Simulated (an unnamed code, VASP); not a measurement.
## Si2W in VASP and in the unnamed code

The input INCAR:

```
PREC     = Accurate       # precision mode
ENCUT    = 500            # plane-wave cutoff, eV
EDIFF    = 1E-7           # SCF threshold, eV
ISMEAR   = 0              # smearing method
SIGMA    = 0.1            # smearing width, eV
LREAL    = False          # projectors in reciprocal space
LASPH    = True           # aspherical terms in the spheres
NELM     = 120            # most SCF steps
ALGO     = Normal         # electronic algorithm
ISIF     = 3              # what is computed and relaxed
LWAVE    = False          # write WAVECAR
LCHARG   = False          # write CHGCAR
GGA      = PE             # functional
IBRION   = 2              # ionic algorithm
NSW      = 100            # ionic steps
EDIFFG   = -0.01          # ionic threshold
GGA_COMPAT= False        
NELMIN   = 4
```

The input KPOINTS:

```
Automatic mesh
0
Gamma
  12 12 6
```

The input POSCAR:

```
Si2W
1.0
    4.6168523821      0.0000000000      0.0000000000
   -2.3084261911      3.9983114484      0.0000000000
    0.0000000000      0.0000000000      6.6532220000
Si W
6 3
Direct
    0.8363740000      0.6727480000      0.5000000000
    0.1636260000      0.8363740000      0.8333333300
    0.6727480000      0.8363740000      0.1666666700
    0.1636260000      0.3272520000      0.5000000000
    0.8363740000      0.1636260000      0.8333333300
    0.3272520000      0.1636260000      0.1666666700
    0.0000000000      0.5000000000      0.1666666700
    0.5000000000      0.5000000000      0.8333333300
    0.5000000000      0.0000000000      0.5000000000
```

Input for the unnamed code:

```yaml
crystal:
  lattice:
    - [4.6168523821, 0.0, 0.0]
    - [-2.3084261911, 3.9983114484, 0.0]
    - [0.0, 0.0, 6.653222]
  atoms:
    - { symbol: Si, position: [0.836374, 0.672748, 0.5] }
    - { symbol: Si, position: [0.163626, 0.836374, 0.83333333] }
    - { symbol: Si, position: [0.672748, 0.836374, 0.16666667] }
    - { symbol: Si, position: [0.163626, 0.327252, 0.5] }
    - { symbol: Si, position: [0.836374, 0.163626, 0.83333333] }
    - { symbol: Si, position: [0.327252, 0.163626, 0.16666667] }
    - { symbol: W, position: [0.0, 0.5, 0.16666667] }
    - { symbol: W, position: [0.5, 0.5, 0.83333333] }
    - { symbol: W, position: [0.5, 0.0, 0.5] }
basis:
  ecutwfc: 420
kpoints:
  mp_grid: { grid: [12, 12, 6] }
hamiltonian:
  xc: pbe
scf:
  occupations: { method: gaussian, width: 0.1 }
output:
  forces: true
  stress: true
  eigenvalues: true
relax:
  adjacent_minimum: "off"
  f_tol: 0.01
  max_steps: 80
  cell: { stress_tol: 0.05 }
```

Alike in both runs: task relaxation of cell and atoms; functional PBE; k mesh 12 × 12 × 6; occupations gaussian, width 0.1 eV; no spin polarisation.

|  | VASP | unnamed code |
| --- | --- | --- |
| version | VASP 6.6.1 | unnamed code |
| potentials or method | VASP PAW PBE potentials, release 64 (Si, W_sv) | scalar-relativistic, plane waves, PAW |
| plane-wave cutoff (eV) | 500 | 420 |
| valence electrons in the cell | 66 | 66 |

VASP gave:

```
gap on the k mesh at the Fermi level, each at its own relaxed structure (eV)  : 0.01
relaxed volume (Å³/atom)                                                      : 13.62
relaxed length of the cell vector where the two differ most in proportion (Å) : 6.648
```

Question: Estimate the unnamed code's values.

Answer: gap on the k mesh at the Fermi level, each at its own relaxed structure (eV): 0.01; relaxed volume (Å³/atom): 13.62; relaxed length of the cell vector where the two differ most in proportion (Å): 6.646.

Spin-orbit coupling is off throughout.

Time and hardware:

|  | VASP | unnamed code |
| --- | --- | --- |
| wall time | not given | 69 s |
| run on | 1 core | 1 thread |
| processor | Intel Xeon 8259CL | Intel Xeon 6975P-C (Granite Rapids) |
| launch command | `mpirun -np 1 vasp_std > vasp.out` | `dft run input.yaml --threads 1 --pin off --max-ram 2560MiB --backend cpu --events-out ev --progress --plain --runs-dir out` |

Each run was timed once on a shared host, so it is rough. The unnamed code's time covers its whole relaxation, of 4 steps. The unnamed code was a development build.
